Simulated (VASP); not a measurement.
# InSb2As3 (P4/mmm) in VASP: notebook

InSb2As3 is run at these levels: PBE; tasks: single point.

Everything below comes from runs of VASP 6.6.1. Logs are shortened: lines on timing, memory, paths and dates and some standing lists are left out, and cuts for length are marked.

## (1) The cell of the first run

The structure is tetragonal, space group P4/mmm (No. 123). The conventional cell has a = 4.836 Å, b = 4.836 Å, c = 8.560 Å, α = 90.00°, β = 90.00°, γ = 90.00°. Within 5.0 Å of In (site symmetry 4/mmm) lie 8 Sb at 3.68 Å and 4 In at 4.84 Å and 8 As at 4.92 Å. Sb (site symmetry 4mm) has 1 Sb at 2.74 Å and 5 As at 2.91 to 3.78 Å and 4 In at 3.68 Å within 3.8 Å. As (site symmetry 4/mmm) has 4 As at 2.42 Å and 2 Sb at 2.91 Å within 3.2 Å. As (site symmetry mmm) has 2 As at 2.42 Å within 3.2 Å.

The cell was generated, and may not be a known phase.

## (2) Single point, PBE

INCAR

```
SYSTEM = InSb2As3
PREC     = Accurate       ! precision mode
ENCUT    = 500            ! plane-wave cutoff, eV
EDIFF    = 1E-6           ! SCF threshold, eV
ISMEAR   = 0              ! smearing method
SIGMA    = 0.2            ! smearing width, eV
LREAL    = .FALSE.        ! projectors in reciprocal space
LASPH    = .TRUE.         ! aspherical terms in the spheres
NELM     = 120            ! most SCF steps
ALGO     = Normal         ! electronic algorithm
ISIF     = 2              ! what is computed and relaxed
LWAVE    = .FALSE.        ! write WAVECAR
LCHARG   = .FALSE.        ! write CHGCAR
GGA      = PE             ! functional
NBANDS   = 28             ! bands
GGA_COMPAT= .FALSE.
```

KPOINTS

```
Automatic mesh
0
G
  4 4 2
  0 0 0
```

POSCAR

```
InSb2As3
1.0
    4.8364142047      0.0000000000      0.0000000000
    0.0000000000      4.8364142047      0.0000000000
    0.0000000000      0.0000000000      8.5595542961
In Sb As
1 2 3
Direct
    0.5000000000      0.5000000000      0.5000000000
    0.0000000000      0.0000000000      0.3399519284
    0.0000000000      0.0000000000      0.6600480716
    0.0000000000      0.0000000000      0.0000000000
    0.0000000000      0.5000000000      0.0000000000
    0.5000000000      0.0000000000      0.0000000000
```

Potentials or basis: VASP PAW PBE potentials, release 64 (In_d, Sb, As).

The run is started by

```bash
> cat potpaw_PBE.64/In_d/POTCAR potpaw_PBE.64/Sb/POTCAR potpaw_PBE.64/As/POTCAR > POTCAR
> mpirun -np 1 vasp_std > vasp.out
```

OUTCAR:

```text
SYSTEM = InSb2As3
   PREC = Accurate
   ENCUT = 500
   EDIFF = 1E-6
   ISMEAR = 0
   LREAL = .FALSE.
   LASPH = .TRUE.
   NELM = 120
   ISIF = 2
   GGA = PE

 ion  position               nearest neighbor table
   1  0.500  0.500  0.500-   2 3.68   3 3.68   2 3.68   3 3.68   2 3.68   3 3.68   2 3.68   3 3.68

   2  0.000  0.000  0.340-   3 2.74   4 2.91   1 3.68   1 3.68   1 3.68   1 3.68
   3  0.000  0.000  0.660-   2 2.74   4 2.91   1 3.68   1 3.68   1 3.68   1 3.68
   4  0.000  0.000  0.000-   5 2.42   6 2.42   5 2.42   6 2.42   2 2.91   3 2.91
   5  0.000  0.500  0.000-   4 2.42   4 2.42
   6  0.500  0.000  0.000-   4 2.42   4 2.42

  LATTYP: Found a simple tetragonal cell.
 ALAT       =     4.8364142047
 C/A-ratio  =     1.7698141503

  Lattice vectors:

 A1 = (   4.8364142047,   0.0000000000,   0.0000000000)
 A2 = (   0.0000000000,   4.8364142047,   0.0000000000)
 A3 = (   0.0000000000,   0.0000000000,   8.5595542961)

Analysis of symmetry for initial positions (statically):
=====================================================================
 Subroutine PRICEL returns:
 Original cell was already a primitive cell.

 Routine SETGRP: Setting up the symmetry group for a
 simple tetragonal supercell.

 Subroutine GETGRP returns: Found 16 space group operations
 (whereof 16 operations were pure point group operations)
 out of a pool of 16 trial point group operations.

The static configuration has the point symmetry D_4h.

Analysis of symmetry for dynamics (positions and initial velocities):
=====================================================================
 Subroutine PRICEL returns:
 Original cell was already a primitive cell.

 Routine SETGRP: Setting up the symmetry group for a
 simple tetragonal supercell.

 Subroutine GETGRP returns: Found 16 space group operations
 (whereof 16 operations were pure point group operations)
 out of a pool of 16 trial point group operations.

The dynamic configuration has the point symmetry D_4h.

 Subroutine INISYM returns: Found 16 space group operations
 (whereof 16 operations are pure point group operations),
 and found     1 'primitive' translations

----------------------------------------------------------------------------------------

                                     Primitive cell

  volume of cell :     200.2157

  direct lattice vectors                    reciprocal lattice vectors
     4.836414205  0.000000000  0.000000000     0.206764755  0.000000000  0.000000000
     0.000000000  4.836414205  0.000000000     0.000000000  0.206764755  0.000000000
[... 79 lines left out ...]
   NELM   =    120;   NELMIN=  2; NELMDL= -5     # of ELM steps
   EDIFF  = 0.1E-05   stopping-criterion for ELM
   LREAL  =      F    real-space projection
[... 7 lines left out ...]
   TEBEG  =    0.0;   TEEND  =   0.0 temperature during run
   PSTRESS=    0.0 pullay stress
   NELECT =      38.0000    total number of electrons
   NUPDOWN=      -1.0000    fix difference up-down
   EMIN   =  10.00;   EMAX   =-10.00  energy-range for DOS
   EFERMI =   0.00;   METHOD = LEGACY
   ISMEAR =     0;   SIGMA  =   0.20  broadening in eV -4-tet -1-fermi 0-gaus
   EFERMI_NEDOS =   21; number of points for ismear=-14 and -15
   IALGO  =     38    algorithm
   IMIX   =      4    mixing-type and parameters
     AMIX     =   0.40;   BMIX     =  1.00
     AMIX_MAG =   1.60;   BMIX_MAG =  1.00
  volume/ion in A,a.u.               =      33.37       225.19
  Fermi-wavevector in a.u.,A,eV,Ry     =   0.940813  1.777879 12.042913  0.885129
  Thomas-Fermi vector in A             =   2.068262
   LORBIT       =      0    0 simple, 1 ext, 2 COOP (PROOUT), +10 PAW based schemes
   GGA     = PE    functional components
   LHFCALC =     F    Hartree Fock is set to
   AEXX    =    0.0000 exact exchange contribution
   IVDW    =     0    specifies the selected vdW correction
   LEPSILON=     F    determine dielectric tensor
   LRPA    =     F    only Hartree local field effects (RPA)
 non-spin polarized calculation
 Gauss-broadening in eV      SIGMA  =   0.20
  energy-cutoff  :      500.00
  volume of cell :      200.22
 maximum number of plane-waves:      5104
 NGX is ok and might be reduce to    36

 number of electron      38.0000003 magnetization

 Free energy of the ion-electron system (eV)
  ---------------------------------------------------
  ext. energy  EPLUGINS =         0.00000000
  ---------------------------------------------------
  free energy    TOTEN  =       -20.49286887 eV

  energy without entropy =      -20.40819522  energy(sigma->0) =      -20.45053204

 E-fermi :   3.4895     XC(G=0):  -8.5243

 val. band max:        3.4620664944   @ k =   0.5000   0.5000   0.5000
 cond. band min:       3.5798248006   @ k =   0.2500   0.0000   0.5000
 fundamental gap:      0.1177583062
 Fermi energy:         3.4894701914

 k-point     1 :       0.0000    0.0000    0.0000
  band No.  band energies     occupation
      1     -10.9469      2.00000
      2     -10.6994      2.00000
      3     -10.6865      2.00000
      4     -10.6865      2.00000
      5     -10.6649      2.00000
      6     -10.6627      2.00000
[... 361 lines left out ...]
     27       7.4199      0.00000
     28       8.1355      0.00000

------------------------ aborting loop because EDIFF is reached ----------------------------------------

  FORCE on cell =-STRESS in cart. coord.  units (eV):
  Direction    XX          YY          ZZ          XY          YZ          ZX
  --------------------------------------------------------------------------------------
  -------------------------------------------------------------------------------------
  Total        0.2988604      0.2988604     -0.1733192      0.0000000      0.0000000     -0.0000000
  in kB        2.3915574      2.3915574     -1.3869446      0.0000000      0.0000000     -0.0000000
  external PRESSURE =       1.1320568 kB  Pullay stress =       0.0000000 kB

 VOLUME and BASIS-vectors are now :
 -----------------------------------------------------------------------------
  energy-cutoff  :      500.00
  volume of cell :      200.22
      direct lattice vectors                 reciprocal lattice vectors
     4.836414205  0.000000000  0.000000000     0.206764755  0.000000000  0.000000000
     0.000000000  4.836414205  0.000000000     0.000000000  0.206764755  0.000000000
     0.000000000  0.000000000  8.559554296     0.000000000  0.000000000  0.116828513

 POSITION                                       TOTAL-FORCE (eV/Angst)
 -----------------------------------------------------------------------------------
      2.41821      2.41821      4.27978        -0.000000      0.000000      0.000000
      0.00000      0.00000      2.90984         0.000000     -0.000000     -0.069246
      0.00000      0.00000      5.64972        -0.000000     -0.000000      0.069246
      0.00000      0.00000      0.00000        -0.000000      0.000000      0.000000
      0.00000      2.41821      0.00000        -0.000000      0.000000      0.000000
      2.41821      0.00000      0.00000        -0.000000      0.000000      0.000000
 -----------------------------------------------------------------------------------
    total drift:                                0.000000      0.000000      0.000000

  FREE ENERGIE OF THE ION-ELECTRON SYSTEM (eV)
  ---------------------------------------------------
  free  energy   TOTEN  =       -20.4928688654 eV

  energy  without entropy=      -20.4081952153  energy(sigma->0) =      -20.45053204
```

Wall time 58 s (1 thread of Intel Xeon 8481C, shared host); peak memory 0.3 GiB.

Results:

```
Free energy            : -20.4929 eV
Pressure               : 0.1 GPa
Largest force          : 0.069 eV/Å
Band gap on the k mesh : zero (bands 19 and 20 overlap by 0.64 eV)
```

Forces on the atoms (eV/Å):
```
In   0.000  0.000  0.000
Sb   0.000  0.000 -0.069
Sb   0.000  0.000  0.069
As   0.000  0.000  0.000
As   0.000  0.000  0.000
As   0.000  0.000  0.000
```

Stress tensor (GPa, compression positive):
```
 0.24  0.00  0.00
 0.00  0.24  0.00
 0.00  0.00 -0.14
```

Caveat: the k points lie up to 0.37 Å⁻¹ apart, too coarse for converged energies and pressures of a metal; semilocal functionals underestimate gaps, and a narrow one can read as zero; spin-orbit coupling is left out, which moves the levels of the heavy elements.

## (3) Single point, PBE

This run uses another cell than the first one, of 23.11 Å³/atom.

INCAR

```
SYSTEM = InSb2As3
ALGO = Normal
EDIFF = 1E-6
ENCUT = 500
GGA = PE
GGA_COMPAT = .FALSE.
ISIF = 2
ISMEAR = 0
LASPH = .TRUE.
LCHARG = .TRUE.
LELF = .TRUE.
LREAL = .FALSE.
LVHAR = .TRUE.
LWAVE = .FALSE.
NBANDS = 28
NELM = 120
PREC = Accurate
SIGMA = 0.2
```

KPOINTS

```
k-points
0
G
  4 4 2
  0 0 0
```

POSCAR

```
InSb2As3
1.0
    3.4902202713      0.0000000000      0.0000000000
    0.0000000000      3.4902202713      0.0000000000
    0.0000000000      0.0000000000     11.3829048402
In Sb As
1 2 3
Direct
    0.0000000000      0.0000000000      0.0000000000
    0.5000000000      0.5000000000      0.8097603250
    0.5000000000      0.5000000000      0.1902396750
    0.0000000000      0.0000000000      0.6374393573
    0.0000000000      0.0000000000      0.3625606427
    0.5000000000      0.5000000000      0.5000000000
```

Potentials or basis: VASP PAW PBE potentials, release 64 (In_d, Sb, As).

The run is started by

```bash
> cat potpaw_PBE.64/In_d/POTCAR potpaw_PBE.64/Sb/POTCAR potpaw_PBE.64/As/POTCAR > POTCAR
> mpirun -np 1 vasp_std > vasp.out
```

OUTCAR:

```text
SYSTEM = InSb2As3
   EDIFF = 1E-6
   ENCUT = 500
   GGA = PE
   ISIF = 2
   ISMEAR = 0
   LASPH = .TRUE.
   LREAL = .FALSE.
   NELM = 120
   PREC = Accurate

 ion  position               nearest neighbor table
   1  0.000  0.000  0.000-   2 3.28   3 3.28   2 3.28   3 3.28   2 3.28   3 3.28   2 3.28   3 3.28

   2  0.500  0.500  0.810-   4 3.15   4 3.15   4 3.15   4 3.15   1 3.28   1 3.28   1 3.28   1 3.28

   3  0.500  0.500  0.190-   5 3.15   5 3.15   5 3.15   5 3.15   1 3.28   1 3.28   1 3.28   1 3.28

   4  0.000  0.000  0.637-   2 3.15   2 3.15   2 3.15   2 3.15
   5  0.000  0.000  0.363-   3 3.15   3 3.15   3 3.15   3 3.15
   6  0.500  0.500  0.500-

  LATTYP: Found a simple tetragonal cell.
 ALAT       =     3.4902202713
 C/A-ratio  =     3.2613714767

  Lattice vectors:

 A1 = (   3.4902202713,   0.0000000000,   0.0000000000)
 A2 = (   0.0000000000,   3.4902202713,   0.0000000000)
 A3 = (   0.0000000000,   0.0000000000,  11.3829048402)

Analysis of symmetry for initial positions (statically):
=====================================================================
 Subroutine PRICEL returns:
 Original cell was already a primitive cell.

 Routine SETGRP: Setting up the symmetry group for a
 simple tetragonal supercell.

 Subroutine GETGRP returns: Found 16 space group operations
 (whereof 16 operations were pure point group operations)
 out of a pool of 16 trial point group operations.

The static configuration has the point symmetry D_4h.

Analysis of symmetry for dynamics (positions and initial velocities):
=====================================================================
 Subroutine PRICEL returns:
 Original cell was already a primitive cell.

 Routine SETGRP: Setting up the symmetry group for a
 simple tetragonal supercell.

 Subroutine GETGRP returns: Found 16 space group operations
 (whereof 16 operations were pure point group operations)
 out of a pool of 16 trial point group operations.

The dynamic configuration has the point symmetry D_4h.

 Subroutine INISYM returns: Found 16 space group operations
 (whereof 16 operations are pure point group operations),
 and found     1 'primitive' translations

----------------------------------------------------------------------------------------

                                     Primitive cell

  volume of cell :     138.6624

  direct lattice vectors                    reciprocal lattice vectors
     3.490220271  0.000000000  0.000000000     0.286514868  0.000000000  0.000000000
     0.000000000  3.490220271  0.000000000     0.000000000  0.286514868  0.000000000
     0.000000000  0.000000000 11.382904840     0.000000000  0.000000000  0.087851038

  length of vectors
     3.490220271  3.490220271 11.382904840     0.286514868  0.286514868  0.087851038

  position of ions in fractional coordinates (direct lattice)
     0.000000000  0.000000000  0.000000000
     0.500000000  0.500000000  0.809760325
     0.500000000  0.500000000  0.190239675
     0.000000000  0.000000000  0.637439357
     0.000000000  0.000000000  0.362560643
     0.500000000  0.500000000  0.500000000

  ion indices of the primitive-cell ions
   primitive index   ion index
[... 27 lines left out ...]

 Subroutine IBZKPT returns following result:
 ===========================================

 Found     12 irreducible k-points:

 Following reciprocal coordinates:
            Coordinates               Weight
  0.000000  0.000000  0.000000      1.000000
  0.250000  0.000000  0.000000      4.000000
  0.500000  0.000000  0.000000      2.000000
  0.250000  0.250000  0.000000      4.000000
  0.500000  0.250000  0.000000      4.000000
  0.500000  0.500000  0.000000      1.000000
  0.000000  0.000000  0.500000      1.000000
  0.250000  0.000000  0.500000      4.000000
  0.500000  0.000000  0.500000      2.000000
  0.250000  0.250000  0.500000      4.000000
  0.500000  0.250000  0.500000      4.000000
  0.500000  0.500000  0.500000      1.000000
   k-points           NKPTS =     12   k-points in BZ     NKDIM =     12   number of bands    NBANDS=     28
   number of dos      NEDOS =    301   number of ions     NIONS =      6
   total plane-waves  NPLWV =  65856
   dimension x,y,z NGX =    28 NGY =   28 NGZ =   84
   dimension x,y,z NGXF=    56 NGYF=   56 NGZF=  168
   ions per type =               1   2   3
   NGX,Y,Z   is equivalent  to a cutoff of  13.34, 13.34, 12.27 a.u.
   NGXF,Y,Z  is equivalent  to a cutoff of  26.67, 26.67, 24.54 a.u.
 SYSTEM =  InSb2As3
   PREC   = accura    normal or accurate (medium, high low for compatibility)
   ISTART =      0    job   : 0-new  1-cont  2-samecut
   ICHARG =      2    charge: 1-file 2-atom 10-const
   ISPIN  =      1    spin polarized calculation?
   LNONCOLLINEAR =      F non collinear calculations
   LSORBIT =      F    spin-orbit coupling
   LASPH  =      T    aspherical Exc in radial PAW
   ENCUT  =  500.0 eV  36.75 Ry    6.06 a.u.   6.36  6.36 20.75*2*pi/ulx,y,z
   NELM   =    120;   NELMIN=  2; NELMDL= -5     # of ELM steps
   EDIFF  = 0.1E-05   stopping-criterion for ELM
   LREAL  =      F    real-space projection
[... 7 lines left out ...]
   TEBEG  =    0.0;   TEEND  =   0.0 temperature during run
   PSTRESS=    0.0 pullay stress
   NELECT =      38.0000    total number of electrons
   NUPDOWN=      -1.0000    fix difference up-down
   EMIN   =  10.00;   EMAX   =-10.00  energy-range for DOS
   EFERMI =   0.00;   METHOD = LEGACY
   ISMEAR =     0;   SIGMA  =   0.20  broadening in eV -4-tet -1-fermi 0-gaus
   EFERMI_NEDOS =   21; number of points for ismear=-14 and -15
   IALGO  =     38    algorithm
   IMIX   =      4    mixing-type and parameters
     AMIX     =   0.40;   BMIX     =  1.00
     AMIX_MAG =   1.60;   BMIX_MAG =  1.00
  volume/ion in A,a.u.               =      23.11       155.96
  Fermi-wavevector in a.u.,A,eV,Ry     =   1.063367  2.009472 15.384774  1.130749
  Thomas-Fermi vector in A             =   2.198849
   LORBIT       =      0    0 simple, 1 ext, 2 COOP (PROOUT), +10 PAW based schemes
   GGA     = PE    functional components
   LHFCALC =     F    Hartree Fock is set to
   AEXX    =    0.0000 exact exchange contribution
   IVDW    =     0    specifies the selected vdW correction
   LEPSILON=     F    determine dielectric tensor
   LRPA    =     F    only Hartree local field effects (RPA)
 non-spin polarized calculation
 Gauss-broadening in eV      SIGMA  =   0.20
  energy-cutoff  :      500.00
  volume of cell :      138.66
 maximum number of plane-waves:      3537
 NGX is ok and might be reduce to    28

 number of electron      38.0000006 magnetization

 Free energy of the ion-electron system (eV)
  ---------------------------------------------------
  ext. energy  EPLUGINS =         0.00000000
  ---------------------------------------------------
  free energy    TOTEN  =       -23.39905373 eV

  energy without entropy =      -23.37634240  energy(sigma->0) =      -23.38769806

 E-fermi :   7.2349     XC(G=0): -10.4154

 val. band max:        7.0065137153   @ k =   0.0000   0.0000   0.0000
 cond. band min:       7.3076288944   @ k =   0.5000   0.0000   0.0000
 fundamental gap:      0.3011151791
 Fermi energy:         7.2349176362

 k-point     1 :       0.0000    0.0000    0.0000
  band No.  band energies     occupation
      1      -7.4395      2.00000
      2      -7.3206      2.00000
      3      -7.2315      2.00000
      4      -7.2315      2.00000
      5      -7.2018      2.00000
      6      -6.9857      2.00000
[... 361 lines left out ...]
     27       9.3620      0.00000
     28       9.4770      0.00000

------------------------ aborting loop because EDIFF is reached ----------------------------------------

  FORCE on cell =-STRESS in cart. coord.  units (eV):
  Direction    XX          YY          ZZ          XY          YZ          ZX
  --------------------------------------------------------------------------------------
  -------------------------------------------------------------------------------------
  Total       -0.2591563     -0.2591563     -0.2670988      0.0000000     -0.0000000      0.0000000
  in kB       -2.9944254     -2.9944254     -3.0861971      0.0000000     -0.0000000      0.0000000
  external PRESSURE =      -3.0250160 kB  Pullay stress =       0.0000000 kB

 VOLUME and BASIS-vectors are now :
 -----------------------------------------------------------------------------
  energy-cutoff  :      500.00
  volume of cell :      138.66
      direct lattice vectors                 reciprocal lattice vectors
     3.490220271  0.000000000  0.000000000     0.286514868  0.000000000  0.000000000
     0.000000000  3.490220271  0.000000000     0.000000000  0.286514868  0.000000000
     0.000000000  0.000000000 11.382904840     0.000000000  0.000000000  0.087851038

 POSITION                                       TOTAL-FORCE (eV/Angst)
 -----------------------------------------------------------------------------------
      0.00000      0.00000      0.00000         0.000000      0.000000      0.000000
      1.74511      1.74511      9.21742         0.000000     -0.000000     -0.025900
      1.74511      1.74511      2.16548        -0.000000     -0.000000      0.025900
      0.00000      0.00000      7.25591         0.000000      0.000000     -0.026387
      0.00000      0.00000      4.12699         0.000000      0.000000      0.026387
      1.74511      1.74511      5.69145         0.000000      0.000000      0.000000
 -----------------------------------------------------------------------------------
    total drift:                               -0.000000      0.000000     -0.000000

  FREE ENERGIE OF THE ION-ELECTRON SYSTEM (eV)
  ---------------------------------------------------
  free  energy   TOTEN  =       -23.3990537270 eV

  energy  without entropy=      -23.3763424014  energy(sigma->0) =      -23.38769806
```

Wall time 54 s (1 thread of Intel Xeon 8481C, shared host); peak memory 0.27 GiB.

Results:

- Free energy: -23.3991 eV
- Pressure: -0.3 GPa
- Largest force: 0.026 eV/Å
- Band gap on the k mesh: zero (bands 19 and 20 overlap by 3.21 eV)

Forces in eV/Å, atoms in the order of the input:
```
In   0.000  0.000  0.000
Sb   0.000  0.000 -0.026
Sb   0.000  0.000  0.026
As   0.000  0.000 -0.026
As   0.000  0.000  0.026
As   0.000  0.000  0.000
```

Caveat: the k points lie up to 0.45 Å⁻¹ apart, too coarse for converged energies and pressures of a metal; spin-orbit coupling is left out, which moves the levels of the heavy elements.

The gap in the log of VASP goes by the Fermi energy; the results here count the filled bands.